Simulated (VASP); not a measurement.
# GaSe4 (Pmmm) in VASP: single point with PBE

Aim: the single point of GaSe4 with PBE.

Everything below comes from runs of VASP 6.6.1. Logs are shortened: lines on timing, memory, paths and dates and some standing lists are left out, and cuts for length are marked.

## 1. The cell of the first run

It takes space group Pmmm (No. 47, orthorhombic). The conventional cell has a = 4.036 Å, b = 5.785 Å, c = 5.935 Å, α = 90.00°, β = 90.00°, γ = 90.00°. Ga (site symmetry mmm) has 8 Se at 3.02 Å and 2 Ga at 4.04 Å within 4.1 Å. Se (site symmetry m) has 3 Se at 2.36 to 3.07 Å and 2 Ga at 3.02 Å within 3.1 Å.

The cell was generated, and may not be a known phase.

## 2. Single point, PBE

Contents of INCAR:

```
  ALGO = Normal
  EDIFF = 1E-6
  ENCUT = 500
  GGA = PE
  GGA_COMPAT = F
  ISIF = 2
  ISMEAR = 0
  LASPH = T
  LCHARG = F
  LREAL = F
  LWAVE = F
  NBANDS = 26
  NELM = 120
  PREC = Accurate
  SIGMA = 0.2
```

Contents of KPOINTS:

```
k-points
0
Gamma
  4 3 3
```

Contents of POSCAR:

```
GaSe4
1.0
    4.0359467597      0.0000000000      0.0000000000
    0.0000000000      5.7852682247      0.0000000000
    0.0000000000      0.0000000000      5.9350151115
Ga Se
1 4
Direct
    0.0000000000      0.5000000000      0.0000000000
    0.5000000000      0.7349454411      0.6986398093
    0.5000000000      0.2650545589      0.6986398093
    0.5000000000      0.2650545589      0.3013601907
    0.5000000000      0.7349454411      0.3013601907
```

Potentials or basis: VASP PAW PBE potentials, release 64 (Ga_d, Se).

Run with:

```bash
> cat potpaw_PBE.64/Ga_d/POTCAR potpaw_PBE.64/Se/POTCAR > POTCAR
> mpirun -np 1 vasp_std > vasp.out
```

OUTCAR:

```text
EDIFF = 1E-6
   ENCUT = 500
   GGA = PE
   ISIF = 2
   ISMEAR = 0
   LASPH = T
   LREAL = F
   NELM = 120
   PREC = Accurate

 ion  position               nearest neighbor table
   1  0.000  0.500  0.000-
   2  0.500  0.735  0.699-   5 2.36   3 2.72
   3  0.500  0.265  0.699-   4 2.36   2 2.72
   4  0.500  0.265  0.301-   3 2.36   5 2.72
   5  0.500  0.735  0.301-   2 2.36   4 2.72

  LATTYP: Found a simple orthorhombic cell.
 ALAT       =     4.0359467597
 B/A-ratio  =     1.4334352183
 C/A-ratio  =     1.4705385043

  Lattice vectors:

 A1 = (   4.0359467597,   0.0000000000,   0.0000000000)
 A2 = (   0.0000000000,   5.7852682247,   0.0000000000)
 A3 = (   0.0000000000,   0.0000000000,   5.9350151115)

Analysis of symmetry for initial positions (statically):
=====================================================================
 Subroutine PRICEL returns:
 Original cell was already a primitive cell.

 Routine SETGRP: Setting up the symmetry group for a
 simple orthorhombic supercell.

 Subroutine GETGRP returns: Found  8 space group operations
 (whereof  8 operations were pure point group operations)
 out of a pool of  8 trial point group operations.

The static configuration has the point symmetry D_2h.

Analysis of symmetry for dynamics (positions and initial velocities):
=====================================================================
 Subroutine PRICEL returns:
 Original cell was already a primitive cell.

 Routine SETGRP: Setting up the symmetry group for a
 simple orthorhombic supercell.

 Subroutine GETGRP returns: Found  8 space group operations
 (whereof  8 operations were pure point group operations)
 out of a pool of  8 trial point group operations.

The dynamic configuration has the point symmetry D_2h.

 Subroutine INISYM returns: Found  8 space group operations
 (whereof  8 operations are pure point group operations),
 and found     1 'primitive' translations

----------------------------------------------------------------------------------------

                                     Primitive cell

  volume of cell :     138.5769

  direct lattice vectors                    reciprocal lattice vectors
     4.035946760  0.000000000  0.000000000     0.247773338  0.000000000  0.000000000
     0.000000000  5.785268225  0.000000000     0.000000000  0.172852833  0.000000000
     0.000000000  0.000000000  5.935015112     0.000000000  0.000000000  0.168491568

  length of vectors
     4.035946760  5.785268225  5.935015112     0.247773338  0.172852833  0.168491568

  position of ions in fractional coordinates (direct lattice)
     0.000000000  0.500000000  0.000000000
     0.500000000  0.734945441  0.698639809
     0.500000000  0.265054559  0.698639809
     0.500000000  0.265054559  0.301360191
     0.500000000  0.734945441  0.301360191

  ion indices of the primitive-cell ions
   primitive index   ion index
                 1           1
                 2           2
                 3           3
                 4           4
                 5           5

----------------------------------------------------------------------------------------

 KPOINTS: k-points

Automatic generation of k-mesh.
 Grid dimensions read from file:
 generate k-points for:    4    3    3

 Generating k-lattice:

  Cartesian coordinates                     Fractional coordinates (reciprocal lattice)
     0.061943334  0.000000000  0.000000000     0.250000000  0.000000000  0.000000000
     0.000000000  0.057617611  0.000000000     0.000000000  0.333333333  0.000000000
     0.000000000  0.000000000  0.056163856     0.000000000  0.000000000  0.333333333

  Length of vectors
     0.061943334  0.057617611  0.056163856

  Shift w.r.t. Gamma in fractional coordinates (k-lattice)
     0.000000000  0.000000000  0.000000000

 Subroutine IBZKPT returns following result:
 ===========================================

 Found     12 irreducible k-points:

 Following reciprocal coordinates:
            Coordinates               Weight
  0.000000  0.000000  0.000000      1.000000
  0.250000  0.000000  0.000000      2.000000
  0.500000  0.000000  0.000000      1.000000
  0.000000  0.333333  0.000000      2.000000
  0.250000  0.333333  0.000000      4.000000
  0.500000  0.333333  0.000000      2.000000
  0.000000  0.000000  0.333333      2.000000
  0.250000  0.000000  0.333333      4.000000
  0.500000  0.000000  0.333333      2.000000
  0.000000  0.333333  0.333333      4.000000
  0.250000  0.333333  0.333333      8.000000
  0.500000  0.333333  0.333333      4.000000
   k-points           NKPTS =     12   k-points in BZ     NKDIM =     12   number of bands    NBANDS=     26
   number of dos      NEDOS =    301   number of ions     NIONS =      5
   total plane-waves  NPLWV =  60480
   dimension x,y,z NGX =    30 NGY =   42 NGZ =   48
   dimension x,y,z NGXF=    60 NGYF=   84 NGZF=   96
   ions per type =               1   4
   NGX,Y,Z   is equivalent  to a cutoff of  12.36, 12.07, 13.45 a.u.
   NGXF,Y,Z  is equivalent  to a cutoff of  24.71, 24.14, 26.89 a.u.
 SYSTEM =  unknown system
   PREC   = accura    normal or accurate (medium, high low for compatibility)
   ISTART =      0    job   : 0-new  1-cont  2-samecut
   ICHARG =      2    charge: 1-file 2-atom 10-const
   ISPIN  =      1    spin polarized calculation?
   LNONCOLLINEAR =      F non collinear calculations
   LSORBIT =      F    spin-orbit coupling
   LASPH  =      T    aspherical Exc in radial PAW
   ENCUT  =  500.0 eV  36.75 Ry    6.06 a.u.   7.36 10.55 10.82*2*pi/ulx,y,z
   NELM   =    120;   NELMIN=  2; NELMDL= -5     # of ELM steps
   EDIFF  = 0.1E-05   stopping-criterion for ELM
   LREAL  =      F    real-space projection
   EDIFFG = 0.1E-04   stopping-criterion for IOM
   NSW    =      0    number of steps for IOM
   IBRION =     -1    ionic relax: 0-MD 1-quasi-New 2-CG
   NFREE  =      0    steps in history (QN), initial steepest desc. (CG)
   ISIF   =      2    stress and relaxation
   ISYM   =      2    0-nonsym 1-usesym 2-fastsym
   POTIM  = 0.5000    time-step for ionic-motion
   TEBEG  =    0.0;   TEEND  =   0.0 temperature during run
   PSTRESS=    0.0 pullay stress
   NELECT =      37.0000    total number of electrons
   NUPDOWN=      -1.0000    fix difference up-down
   EMIN   =  10.00;   EMAX   =-10.00  energy-range for DOS
   EFERMI =   0.00;   METHOD = LEGACY
   ISMEAR =     0;   SIGMA  =   0.20  broadening in eV -4-tet -1-fermi 0-gaus
   EFERMI_NEDOS =   21; number of points for ismear=-14 and -15
   IALGO  =     38    algorithm
   IMIX   =      4    mixing-type and parameters
     AMIX     =   0.40;   BMIX     =  1.00
     AMIX_MAG =   1.60;   BMIX_MAG =  1.00
  volume/ion in A,a.u.               =      27.72       187.03
  Fermi-wavevector in a.u.,A,eV,Ry     =   1.054173  1.992098 15.119887  1.111280
  Thomas-Fermi vector in A             =   2.189323
   LORBIT       =      0    0 simple, 1 ext, 2 COOP (PROOUT), +10 PAW based schemes
   GGA     = PE    functional components
   LHFCALC =     F    Hartree Fock is set to
   AEXX    =    0.0000 exact exchange contribution
   IVDW    =     0    specifies the selected vdW correction
   LEPSILON=     F    determine dielectric tensor
   LRPA    =     F    only Hartree local field effects (RPA)
 non-spin polarized calculation
 Gauss-broadening in eV      SIGMA  =   0.20
  energy-cutoff  :      500.00
  volume of cell :      138.58
 maximum number of plane-waves:      3544
 NGX is ok and might be reduce to    30

 number of electron      37.0000001 magnetization

 Free energy of the ion-electron system (eV)
  ---------------------------------------------------
  ext. energy  EPLUGINS =         0.00000000
  ---------------------------------------------------
  free energy    TOTEN  =       -16.56421025 eV

  energy without entropy =      -16.53422132  energy(sigma->0) =      -16.54921578

 E-fermi :   2.6682     XC(G=0):  -8.7420

 val. band max:        2.4315621681   @ k =   0.5000   0.3333   0.3333
 cond. band min:       2.6804255849   @ k =   0.2500   0.0000   0.0000
 fundamental gap:      0.2488634168
 Fermi energy:         2.6682323694

 k-point     1 :       0.0000    0.0000    0.0000
  band No.  band energies     occupation
      1     -12.8871      2.00000
      2     -11.9795      2.00000
      3     -11.9655      2.00000
      4     -11.9643      2.00000
      5     -11.9528      2.00000
      6     -11.9491      2.00000
[... 18 lines left out ...]
     25       6.6019      0.00000
     26       6.6866      0.00000

 k-point     2 :       0.2500    0.0000    0.0000
  band No.  band energies     occupation
      1     -12.7848      2.00000
      2     -11.9934      2.00000
      3     -11.9746      2.00000
      4     -11.9741      2.00000
      5     -11.9645      2.00000
      6     -11.9419      2.00000
[... 18 lines left out ...]
     25       7.2723      0.00000
     26       7.5138      0.00000

 k-point     3 :       0.5000    0.0000    0.0000
  band No.  band energies     occupation
      1     -12.6757      2.00000
      2     -12.0203      2.00000
      3     -11.9931      2.00000
      4     -11.9698      2.00000
      5     -11.9656      2.00000
      6     -11.9337      2.00000
[... 18 lines left out ...]
     25       6.7223      0.00000
     26       7.2334      0.00000

 k-point     4 :       0.0000    0.3333    0.0000
  band No.  band energies     occupation
      1     -12.6200      2.00000
      2     -11.9809      2.00000
      3     -11.9652      2.00000
      4     -11.9642      2.00000
      5     -11.9529      2.00000
      6     -11.9447      2.00000
[... 18 lines left out ...]
     25       6.9339      0.00000
     26       7.1189      0.00000
[... 148 lines left out ...]
      1     -12.4795      2.00000
      2     -12.0012      2.00000
      3     -11.9654      2.00000
      4     -11.9645      2.00000
      5     -11.9582      2.00000
      6     -11.9528      2.00000
[... 18 lines left out ...]
     25       7.5058      0.00000
     26       8.4210      0.00000

 k-point    11 :       0.2500    0.3333    0.3333
  band No.  band energies     occupation
      1     -12.4391      2.00000
      2     -11.9892      2.00000
      3     -11.9686      2.00000
      4     -11.9675      2.00000
      5     -11.9520      2.00000
      6     -11.9138      2.00000
[... 18 lines left out ...]
     25       7.8285      0.00000
     26       9.1941      0.00000

 k-point    12 :       0.5000    0.3333    0.3333
  band No.  band energies     occupation
      1     -12.4084      2.00000
      2     -11.9880      2.00000
      3     -11.9701      2.00000
      4     -11.9653      2.00000
      5     -11.9336      2.00000
      6     -11.8688      2.00000
[... 18 lines left out ...]
     25       8.3724      0.00000
     26       8.4298      0.00000

------------------------ aborting loop because EDIFF is reached ----------------------------------------

  FORCE on cell =-STRESS in cart. coord.  units (eV):
  Direction    XX          YY          ZZ          XY          YZ          ZX
  --------------------------------------------------------------------------------------
  -------------------------------------------------------------------------------------
  Total        0.0447433     -0.0876831      0.3227806     -0.0000000      0.0000000      0.0000000
  in kB        0.5173065     -1.0137615      3.7318765     -0.0000000      0.0000000      0.0000000
  external PRESSURE =       1.0784738 kB  Pullay stress =       0.0000000 kB

 VOLUME and BASIS-vectors are now :
 -----------------------------------------------------------------------------
  energy-cutoff  :      500.00
  volume of cell :      138.58
      direct lattice vectors                 reciprocal lattice vectors
     4.035946760  0.000000000  0.000000000     0.247773338  0.000000000  0.000000000
     0.000000000  5.785268225  0.000000000     0.000000000  0.172852833  0.000000000
     0.000000000  0.000000000  5.935015112     0.000000000  0.000000000  0.168491568

 POSITION                                       TOTAL-FORCE (eV/Angst)
 -----------------------------------------------------------------------------------
      0.00000      2.89263      0.00000        -0.000000      0.000000      0.000000
      2.01797      4.25186      4.14644         0.000000      0.003019      0.095118
      2.01797      1.53341      4.14644        -0.000000     -0.003019      0.095118
      2.01797      1.53341      1.78858        -0.000000     -0.003019     -0.095118
      2.01797      4.25186      1.78858         0.000000      0.003019     -0.095118
 -----------------------------------------------------------------------------------
    total drift:                                0.000000      0.000000      0.000000

  FREE ENERGIE OF THE ION-ELECTRON SYSTEM (eV)
  ---------------------------------------------------
  free  energy   TOTEN  =       -16.5642102501 eV

  energy  without entropy=      -16.5342213166  energy(sigma->0) =      -16.54921578
```

It took 34 s on 1 thread of Intel Xeon 8481C, shared host; peak memory 0.24 GiB.

What came out:

```yaml
Free_energy: -16.5642 eV
Pressure: 0.1 GPa
Largest_force: 0.095 eV/Å
Band_gap_on_the_k_mesh: zero (an odd number of electrons rules out a gap without spin polarisation)
```

Forces on the atoms (eV/Å):
```
Ga   0.000  0.000  0.000
Se   0.000  0.003  0.095
Se   0.000 -0.003  0.095
Se   0.000 -0.003 -0.095
Se   0.000  0.003 -0.095
```

Levels at points of the mesh, in eV from the Fermi level:
```
           k point  band 16  band 17  band 18  band 19  band 20  band 21
(0.00, 0.00, 0.00)    -1.38    -0.91     0.70     1.38     1.83     3.37
(0.50, 0.00, 0.00)    -3.06    -2.03    -0.56     1.56     2.48     2.80
```

Caveat: the k points lie up to 0.39 Å⁻¹ apart, too coarse for converged energies and pressures of a metal; an odd number of electrons without spin polarisation forces a metal; a magnetic or distorted state may lie lower.

The gap in the log of VASP goes by the Fermi energy; the results here count the filled bands.